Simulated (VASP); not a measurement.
# Al12H4C in VASP: a series of runs

Al12H4C is run at these levels: PBE+D3(BJ); tasks: single point.

Program: VASP 6.6.1. These are calculated values, not measurements. Logs are shortened: lines on timing, memory, paths and dates and some standing lists are left out, and cuts for length are marked.

### 1 The cell of the first run

The cell holds a slab with vacuum, 17 atoms: a = 5.728 Å, b = 5.728 Å, c = 17.677 Å, α = 90.00°, β = 90.00°, γ = 60.00°.

### 2 Single point, PBE+D3(BJ)

The input, INCAR:

```
SYSTEM = Al12H4C
  ALGO = Normal
  EDIFF = 1E-6
  ENCUT = 520
  GGA = PE
  GGA_COMPAT = .False.
  ISIF = 2
  ISMEAR = 0
  IVDW = 12
  LASPH = .True.
  LCHARG = .False.
  LREAL = .False.
  LWAVE = .False.
  NBANDS = 36
  NELM = 120
  NELMDL = -8
  PREC = Accurate
  SIGMA = 0.1
```

The input, KPOINTS:

```
k-points
0
Gamma
  3 3 1
  0 0 0
```

The input, POSCAR:

```
Al12H4C
1.0
    5.7275650000      0.0000000000      0.0000000000
    2.8637820000      4.9602170000      0.0000000000
    0.0000000000      0.0000000000     17.6765370000
Al C H
12 1 4
Direct
    0.1666666208      0.1666667003      0.0565722234
    0.6666667081      0.1666667003      0.0565722234
    0.1666666712      0.6666665995      0.0565722234
    0.6666667585      0.6666665995      0.0565722234
   -0.1668221257      0.3333656572      0.1892735551
    0.3331892925      0.3332864268      0.1893947327
   -0.1668074849      0.8332246351      0.1892455519
    0.3332743163      0.8332871324      0.1892973154
   -0.0002141721     -0.0000399176      0.3217086016
    0.4998131029      0.0001106806      0.3221469794
   -0.0001664554      0.4998817592      0.3221759443
    0.4996311329      0.4998904282      0.3221408696
    0.8965349508      0.0114323627      0.5258068931
    1.0769362657      0.0121823299      0.5054142675
    0.7164506676      0.1951092059      0.5065908554
    0.8937031179     -0.1650627382      0.5029710288
    0.8993646959      0.0034567036      0.5877474191
```

Potentials or basis: VASP PAW PBE potentials, release 64 (Al, C, H).

Launch:

```sh
> cat potpaw_PBE.64/Al/POTCAR potpaw_PBE.64/C/POTCAR potpaw_PBE.64/H/POTCAR > POTCAR
> mpirun -np 1 vasp_std > vasp.out
```

OUTCAR:

```text
SYSTEM = Al12H4C
   EDIFF = 1E-6
   ENCUT = 520
   GGA = PE
   ISIF = 2
   ISMEAR = 0
   IVDW = 12
   LASPH = .True.
   LREAL = .False.
   NELM = 120
   NELMDL = -8
   PREC = Accurate
 IVDW          = 12

 ion  position               nearest neighbor table
   1  0.167  0.167  0.057-   2 2.86   4 2.86   3 2.86   3 2.86   2 2.86   4 2.86   5 2.87   8 2.87
                             6 2.87
   2  0.667  0.167  0.057-   1 2.86   4 2.86   3 2.86   3 2.86   4 2.86   1 2.86   5 2.87   7 2.87
                             6 2.87
   3  0.167  0.667  0.057-   4 2.86   1 2.86   2 2.86   2 2.86   1 2.86   4 2.86   7 2.87   8 2.87
                             6 2.87
   4  0.667  0.667  0.057-   3 2.86   1 2.86   2 2.86   2 2.86   3 2.86   1 2.86   7 2.87   5 2.87
                             8 2.87
   5  0.833  0.333  0.189-   7 2.86   8 2.86   6 2.86   6 2.86   8 2.86   7 2.86   9 2.87   2 2.87
                             4 2.87   1 2.87  11 2.87  12 2.87
   6  0.333  0.333  0.189-   8 2.86   7 2.86   5 2.86   5 2.86   7 2.86   8 2.86  12 2.87  10 2.87
                             1 2.87  11 2.87   3 2.87   2 2.87
   7  0.833  0.833  0.189-   5 2.86   8 2.86   6 2.86   6 2.86   8 2.86   5 2.86   9 2.87   4 2.87
                             2 2.87   3 2.87  10 2.87  11 2.87
   8  0.333  0.833  0.189-   7 2.86   5 2.86   6 2.86   6 2.86   5 2.86   7 2.86   9 2.87   3 2.87
                             1 2.87   4 2.87  10 2.87  12 2.87
   9  1.000  1.000  0.322-  10 2.86  11 2.86  12 2.86  12 2.86  11 2.86  10 2.86   8 2.87   5 2.87
                             7 2.87
  10  0.500  0.000  0.322-  12 2.86  11 2.86   9 2.86   9 2.86  11 2.86  12 2.87   6 2.87   8 2.87
                             7 2.87
  11  1.000  0.500  0.322-  12 2.86  10 2.86   9 2.86   9 2.86  10 2.86  12 2.86   6 2.87   5 2.87
                             7 2.87
  12  0.500  0.500  0.322-  10 2.86  11 2.86   9 2.86   9 2.86  11 2.86  10 2.87   6 2.87   8 2.87
                             5 2.87
  13  0.897  0.011  0.526-  17 1.10  15 1.10  16 1.10  14 1.10
  14  0.077  0.012  0.505-  13 1.10
  15  0.716  0.195  0.507-  13 1.10
  16  0.894  0.835  0.503-  13 1.10
  17  0.899  0.003  0.588-  13 1.10

  LATTYP: Found a hexagonal cell.
 ALAT       =     5.7275649303
 C/A-ratio  =     3.0862220185

  Lattice vectors:

 A1 = (  -2.8637820000,  -4.9602170000,   0.0000000000)
 A2 = (   5.7275650000,   0.0000000000,   0.0000000000)
 A3 = (   0.0000000000,   0.0000000000,  17.6765370000)

Analysis of symmetry for initial positions (statically):
=====================================================================
 Subroutine PRICEL returns:
 Original cell was already a primitive cell.

 Routine SETGRP: Setting up the symmetry group for a
 hexagonal supercell.

 Subroutine GETGRP returns: Found  1 space group operations
 (whereof  1 operations were pure point group operations)
[... 139 lines left out ...]
   EMIN   =  10.00;   EMAX   =-10.00  energy-range for DOS
   EFERMI =   0.00;   METHOD = LEGACY
   ISMEAR =     0;   SIGMA  =   0.10  broadening in eV -4-tet -1-fermi 0-gaus
   EFERMI_NEDOS =   21; number of points for ismear=-14 and -15
   IALGO  =     38    algorithm
   IMIX   =      4    mixing-type and parameters
     AMIX     =   0.40;   BMIX     =  1.00
     AMIX_MAG =   1.60;   BMIX_MAG =  1.00
  volume/ion in A,a.u.               =      29.54       199.35
  Fermi-wavevector in a.u.,A,eV,Ry     =   0.727115  1.374048  7.193348  0.528696
  Thomas-Fermi vector in A             =   1.818258
   LORBIT       =      0    0 simple, 1 ext, 2 COOP (PROOUT), +10 PAW based schemes
   GGA     = PE    functional components
   LHFCALC =     F    Hartree Fock is set to
   AEXX    =    0.0000 exact exchange contribution
   IVDW    =    12    specifies the selected vdW correction
   LEPSILON=     F    determine dielectric tensor
   LRPA    =     F    only Hartree local field effects (RPA)
 non-spin polarized calculation
 Gauss-broadening in eV      SIGMA  =   0.10
  energy-cutoff  :      520.00
  volume of cell :      502.19
 maximum number of plane-waves:     13577
 NGX is ok and might be reduce to    42

 number of electron      43.9999999 magnetization

 Free energy of the ion-electron system (eV)
  ---------------------------------------------------
  ext. energy  EPLUGINS =         0.00000000
  ---------------------------------------------------
  free energy    TOTEN  =       -66.32913402 eV

  energy without entropy =      -66.25983244  energy(sigma->0) =      -66.29448323

 E-fermi :   0.8562     XC(G=0):  -5.7237

 val. band max:        0.7922062187   @ k =   0.0000   0.3333   0.0000
 cond. band min:       0.8779365473   @ k =   0.0000   0.0000   0.0000
 fundamental gap:      0.0857303286
 Fermi energy:         0.8562139231

 k-point     1 :       0.0000    0.0000    0.0000
  band No.  band energies     occupation
      1     -12.1079      2.00000
      2      -9.4037      2.00000
      3      -7.6504      2.00000
      4      -5.1354      2.00000
      5      -4.5147      2.00000
      6      -4.4775      2.00000
[... 174 lines left out ...]
     33       4.4191      0.00000
     34       4.4489      0.00000
 [bands above 34 left out]

------------------------ aborting loop because EDIFF is reached ----------------------------------------

 Edisp (eV)   -2.90204

 E8    (eV) :    -1.3165

  FORCE on cell =-STRESS in cart. coord.  units (eV):
  Direction    XX          YY          ZZ          XY          YZ          ZX
  --------------------------------------------------------------------------------------
  -------------------------------------------------------------------------------------
  Total      -8.49012    -8.48829    -0.11705    -0.00867     0.00086     0.01730
  in kB     -27.08674   -27.08087    -0.37345    -0.02766     0.00274     0.05519
  external pressure =      -18.18 kB  Pullay stress =        0.00 kB

 VOLUME and BASIS-vectors are now :
 -----------------------------------------------------------------------------
  energy-cutoff  :      520.00
  volume of cell :      502.19
      direct lattice vectors                 reciprocal lattice vectors
     5.727565000  0.000000000  0.000000000     0.174594265 -0.100802024  0.000000000
     2.863782000  4.960217000  0.000000000     0.000000000  0.201604083  0.000000000
     0.000000000  0.000000000 17.676537000     0.000000000  0.000000000  0.056572167

 POSITION                                       TOTAL-FORCE (eV/Angst)
 -----------------------------------------------------------------------------------
      1.43189      0.82670      1.00000         0.003512      0.001707     -0.000081
      4.29567      0.82670      1.00000        -0.005282      0.003050      0.000568
      2.86378      3.30681      1.00000         0.000017     -0.004985      0.000284
      5.72757      3.30681      1.00000        -0.000420     -0.000009      0.001501
      5.72677      1.65357      3.34570         0.000000     -0.000024     -0.000734
      2.86282      1.65317      3.34784         0.000067     -0.000020     -0.000629
[... 9 lines left out ...]
      7.50982      4.14147      8.89079        -0.010556     -0.018060     -0.007991
      5.16107      0.01715     10.38934         0.000212     -0.001409      0.024515
 -----------------------------------------------------------------------------------
    total drift:                                0.000122      0.000019      0.000004

  FREE ENERGIE OF THE ION-ELECTRON SYSTEM (eV)
  ---------------------------------------------------
  free  energy   TOTEN  =       -69.2311776479 eV

  energy  without entropy=      -69.1618760704  energy(sigma->0) =      -69.19652686
```

stdout:

```text
POSCAR found type information on POSCAR AlC H
 POSCAR found :  3 types and      17 ions
 scaLAPACK will be used
 -----------------------------------------------------------------------------
|                                                                             |
|                                                                             |
|     You have a (more or less) 'large supercell' and for larger cells it     |
|     might be more efficient to use real-space projection operators.         |
|     Therefore, try LREAL= Auto in the INCAR file.                           |
|     Mind: For very accurate calculation, you might also keep the            |
|     reciprocal projection scheme (i.e. LREAL=.FALSE.).                      |
|                                                                             |
 -----------------------------------------------------------------------------

 LDA part: xc-table for (Slater+PW92), standard interpolation
 POSCAR, INCAR and KPOINTS ok, starting setup
 FFT: planning ... GRIDC
 FFT: planning ... GRID_SOFT
 FFT: planning ... GRID
 WAVECAR not read
 entering main loop
```

Run time: 5.6 min. Hardware: 1 thread of Intel Xeon 8481C, shared host; peak memory 0.7 GiB.

Results:

```
Free energy                : -69.2312 eV
Largest force              : 0.025 eV/Å
Band gap on the k mesh     : zero (bands 22 and 23 overlap by 0.12 eV)
Dispersion energy per atom : -0.171 eV
```

Forces on the atoms (eV/Å):
```
Al   0.004  0.002  0.000
Al  -0.005  0.003  0.001
Al   0.000 -0.005  0.000
Al   0.000  0.000  0.002
Al   0.000  0.000 -0.001
Al   0.000  0.000 -0.001
Al   0.000  0.000 -0.001
Al   0.000  0.000 -0.001
Al   0.000  0.000  0.000
Al   0.000  0.000  0.000
Al   0.000  0.000  0.000
Al   0.000  0.000  0.000
C    0.001  0.001 -0.003
H    0.022  0.000 -0.007
H   -0.011  0.019 -0.006
H   -0.011 -0.018 -0.008
H    0.000 -0.001  0.025
```

Caveat: the k points lie up to 0.42 Å⁻¹ apart; there is no dipole correction, which matters where the two faces differ.

### 3 Single point, PBE+D3(BJ)

The input, INCAR:

```
SYSTEM = Al12H4C
ALGO     = Normal         ! electronic algorithm
EDIFF    = 1E-6           ! SCF threshold, eV
ENCUT    = 520            ! plane-wave cutoff, eV
GGA      = PE             ! functional
GGA_COMPAT= .False.      
ISIF     = 2              ! what is computed and relaxed
ISMEAR   = 0              ! smearing method
IVDW     = 12             ! dispersion correction
LASPH    = .True.         ! aspherical terms in the spheres
LCHARG   = .True.         ! write CHGCAR
LELF     = .True.         ! ELF
LREAL    = .False.        ! projectors in reciprocal space
LVHAR    = .True.       
LWAVE    = .False.        ! write WAVECAR
NBANDS   = 36             ! bands
NELM     = 120            ! most SCF steps
NELMDL   = -8           
PREC     = Accurate       ! precision mode
SIGMA    = 0.1            ! smearing width, eV
```

KPOINTS is that of step 2.

The input, POSCAR:

```
Al12H4C
1.0
    5.7275650000      0.0000000000      0.0000000000
    2.8637820000      4.9602170000      0.0000000000
    0.0000000000      0.0000000000     17.6765370000
Al C H
12 1 4
Direct
    0.1666666208      0.1666667003      0.0565722234
    0.6666667081      0.1666667003      0.0565722234
    0.1666666712      0.6666665995      0.0565722234
    0.6666667585      0.6666665995      0.0565722234
   -0.1664737082      0.3332533637      0.1893328427
    0.3334348121      0.3332688872      0.1892852655
   -0.1664917638      0.8331312924      0.1892021610
    0.3334969218      0.8331659683      0.1893181905
    0.0000634674      0.0000116930      0.3219127706
    0.5000716925      0.0000687470      0.3218139390
    0.0002753818      0.4999374019      0.3222050224
    0.5004080623      0.4997134198      0.3221616315
    0.6948304205      0.0128849202      0.5265101982
    0.8746828389      0.0185709617      0.5081744801
    0.5143848168      0.1950122343      0.5066760531
    0.6986936536     -0.1651907568      0.5022738900
    0.6917746918      0.0030807120      0.5883900223
```

Potentials or basis: VASP PAW PBE potentials, release 64 (Al, C, H).

Launch:

```sh
> cat potpaw_PBE.64/Al/POTCAR potpaw_PBE.64/C/POTCAR potpaw_PBE.64/H/POTCAR > POTCAR
> mpirun -np 1 vasp_std > vasp.out
```

It took 4.4 min on 1 thread of Intel Xeon 8481C, shared host; peak memory 0.7 GiB.

Results (log left out):

| Item | Value |
| --- | --- |
| Free energy | -69.2301 eV |
| Largest force | 0.029 eV/Å |
| Band gap on the k mesh | zero (bands 22 and 23 overlap by 0.12 eV) |
| Dispersion energy per atom | -0.171 eV |

Forces in eV/Å, atoms in the order of the input:
```
Al   0.000  0.004 -0.001
Al   0.001  0.006  0.000
Al   0.001 -0.005  0.001
Al  -0.001 -0.005  0.000
Al   0.000  0.000  0.001
Al   0.000  0.000  0.001
Al   0.000  0.000  0.001
Al   0.000  0.000 -0.001
Al  -0.001  0.000  0.000
Al   0.001  0.000 -0.001
Al   0.000  0.000 -0.001
Al   0.000 -0.001  0.000
C   -0.006  0.000  0.012
H    0.027  0.001 -0.010
H   -0.010  0.021 -0.008
H   -0.008 -0.020 -0.009
H   -0.003 -0.002  0.016
```

Levels at points of the mesh, in eV from the Fermi level:
```csv
k point,band 20,band 21,band 22,band 23,band 24,band 25
"(0.00, 0.00, 0.00)",-2.41,-0.19,-0.18,-0.18,0.02,0.02
```

Caveat: the k points lie up to 0.42 Å⁻¹ apart; there is no dipole correction, which matters where the two faces differ.

### 4 Single point, PBE+D3(BJ)

The input, INCAR:

```
SYSTEM = Al12H4C
ALGO = Normal
EDIFF = 1E-6
ENCUT = 520
GGA = PE
GGA_COMPAT = .FALSE.
ISIF = 2
ISMEAR = 0
IVDW = 12
LASPH = .TRUE.
LCHARG = .TRUE.
LELF = .TRUE.
LREAL = .FALSE.
LVHAR = .TRUE.
LWAVE = .FALSE.
NBANDS = 36
NELM = 120
NELMDL = -8
PREC = Accurate
SIGMA = 0.1
```

The input, KPOINTS:

```
k-points
0
G
  3 3 1
  0 0 0
```

The input, POSCAR:

```
Al12H4C
1.0
    5.7275650000      0.0000000000      0.0000000000
    2.8637820000      4.9602170000      0.0000000000
    0.0000000000      0.0000000000     17.6765370000
Al C H
12 1 4
Direct
    0.1666666208      0.1666667003      0.0565721668
    0.6666667081      0.1666667003      0.0565721668
    0.1666666712      0.6666665995      0.0565721668
    0.6666667585      0.6666665995      0.0565721668
   -0.1666379311      0.3333174738      0.1894432716
    0.3332823052      0.3333926721      0.1892991257
   -0.1665687162      0.8332492308      0.1892774020
    0.3333492424      0.8332189902      0.1893200009
   -0.0001712589      0.0001326555      0.3221757746
    0.4998994283      0.0000326599      0.3217488810
   -0.0001054664      0.5000946531      0.3222951984
    0.5002816456      0.4996327782      0.3222640837
    0.5835202388      0.0131724076      0.5232113055
    0.7629312280      0.0187524054      0.5042627976
    0.4028128138      0.1916966536      0.5017250834
    0.5906406398     -0.1690008723      0.5009340348
    0.5778779933      0.0111845913      0.5851813622
```

Launch:

```sh
> cat potpaw_PBE.64/Al/POTCAR potpaw_PBE.64/C/POTCAR potpaw_PBE.64/H/POTCAR > POTCAR
> mpirun -np 1 vasp_std > vasp.out
```

Run time: 6.6 min. Hardware: 1 thread of Intel Xeon 8481C, shared host; peak memory 0.7 GiB.

It converged, with:

- Free energy: -69.2309 eV
- Largest force: 0.014 eV/Å
- Band gap on the k mesh: zero (bands 22 and 23 overlap by 0.12 eV)
- Dispersion energy per atom: -0.171 eV

Forces in eV/Å, atoms in the order of the input:
```
Al  -0.003  0.003  0.000
Al   0.004  0.005  0.000
Al   0.000 -0.002  0.002
Al  -0.001 -0.006  0.001
Al   0.000  0.000  0.000
Al   0.000  0.000  0.000
Al   0.000  0.000  0.000
Al   0.000  0.000 -0.001
Al   0.002  0.000 -0.004
Al  -0.001  0.000 -0.007
Al   0.000 -0.001 -0.003
Al   0.000  0.001 -0.003
C    0.006  0.000 -0.010
H    0.012  0.000  0.008
H   -0.010  0.008  0.005
H   -0.009 -0.008  0.004
H   -0.001  0.000  0.008
```

Levels at points of the mesh, in eV from the Fermi level:
| k point | band 19 | band 20 | band 21 | band 22 | band 23 | band 24 | band 25 | band 26 |
| --- | --- | --- | --- | --- | --- | --- | --- | --- |
| (0.00, 0.00, 0.00) | -2.41 | -2.41 | -0.19 | -0.19 | -0.18 | 0.02 | 0.02 | 0.02 |

Caveat: the k points lie up to 0.42 Å⁻¹ apart; there is no dipole correction, which matters where the two faces differ.

### 5 Single point, PBE+D3(BJ)

The input, INCAR:

```
PREC = Accurate
ENCUT = 520
EDIFF = 1E-6
ISMEAR = 0
SIGMA = 0.1
LREAL = False
LASPH = True
NELM = 120
ALGO = Normal
ISIF = 2
LWAVE = False
LCHARG = True
GGA = PE
IVDW = 12
LELF = True
LVHAR = True
NBANDS = 36
GGA_COMPAT = False
NELMDL = -8
```

The input, KPOINTS:

```
regular mesh
0
Gamma
  3 3 1
```

The input, POSCAR:

```
Al12H4C
1.0
    5.7275650000      0.0000000000      0.0000000000
    2.8637820000      4.9602170000      0.0000000000
    0.0000000000      0.0000000000     17.6765370000
Al C H
12 1 4
Direct
    0.1666666208      0.1666667003      0.0565721668
    0.6666667081      0.1666667003      0.0565721668
    0.1666666712      0.6666665995      0.0565721668
    0.6666667585      0.6666665995      0.0565721668
   -0.1665997035      0.3332315905      0.1895225858
    0.3333968268      0.3332442915      0.1894967323
   -0.1666311302      0.8332218127      0.1894272051
    0.3333788333      0.8332268528      0.1895249618
   -0.0001043663     -0.0000566507      0.3223446425
    0.5000860927      0.0000427401      0.3223398339
    0.0001714790      0.4999168383      0.3224989714
    0.5003233598      0.4995430643      0.3225183756
    0.7386963258      0.0165629850      0.5258806066
    0.9131641139      0.0337114284      0.5083839103
    0.5534968407      0.1948828045      0.5065501800
    0.7525770574     -0.1642855544      0.5002329925
    0.7359081571      0.0019083843      0.5876559985
```

Launch:

```sh
> cat potpaw_PBE.64/Al/POTCAR potpaw_PBE.64/C/POTCAR potpaw_PBE.64/H/POTCAR > POTCAR
> mpirun -np 1 vasp_std > vasp.out
```

Wall time 3.2 min (1 thread of Intel Xeon 8481C, shared host); peak memory 0.7 GiB.

It converged, with:

```
Free energy                : -69.2300 eV
Largest force              : 0.017 eV/Å
Band gap on the k mesh     : zero (bands 22 and 23 overlap by 0.12 eV)
Dispersion energy per atom : -0.171 eV
```

Forces on the atoms (eV/Å):
```
Al   0.001  0.002  0.005
Al  -0.001  0.005  0.004
Al   0.001 -0.004  0.006
Al  -0.001 -0.003  0.007
Al   0.001  0.000 -0.001
Al  -0.001 -0.001  0.000
Al   0.000  0.000  0.000
Al   0.000  0.000 -0.001
Al   0.002  0.000 -0.011
Al  -0.002  0.000 -0.011
Al   0.000 -0.001 -0.001
Al   0.000  0.002 -0.003
C   -0.002  0.001 -0.002
H    0.017  0.002  0.001
H   -0.008  0.012 -0.001
H   -0.007 -0.013 -0.003
H    0.000 -0.001  0.012
```

Levels at points of the mesh, in eV from the Fermi level:
```csv
k point,band 18,band 19,band 20,band 21,band 22,band 23,band 24,band 25,band 26,band 27
"(0.00, 0.00, 0.00)",-2.41,-2.41,-2.41,-0.19,-0.19,-0.19,0.02,0.02,0.02,0.68
```

Caveat: the k points lie up to 0.42 Å⁻¹ apart; there is no dipole correction, which matters where the two faces differ.

### 6 Summary

```tsv
cell	gap on the mesh (eV)	largest force (eV/Å)
as given, atomic positions A	none	0.02
as given, atomic positions B	none	0.03
as given, atomic positions C	none	0.01
as given, atomic positions D	none	0.02
```

Alike in all rows: task single point; level PBE+D3(BJ); potentials or basis VASP PAW PBE potentials, release 64 (Al, C, H); no spin polarisation; k mesh 3 × 3 × 1; cutoff (eV) 520; smearing gaussian 0.1 eV.

Caveats: all runs use coarse meshes; there is no dipole correction, which matters where the two faces differ.

Total energies depend on the potentials used, so only differences within one code and one set of settings carry meaning.

The gap in the log of VASP goes by the Fermi energy; the results here count the filled bands.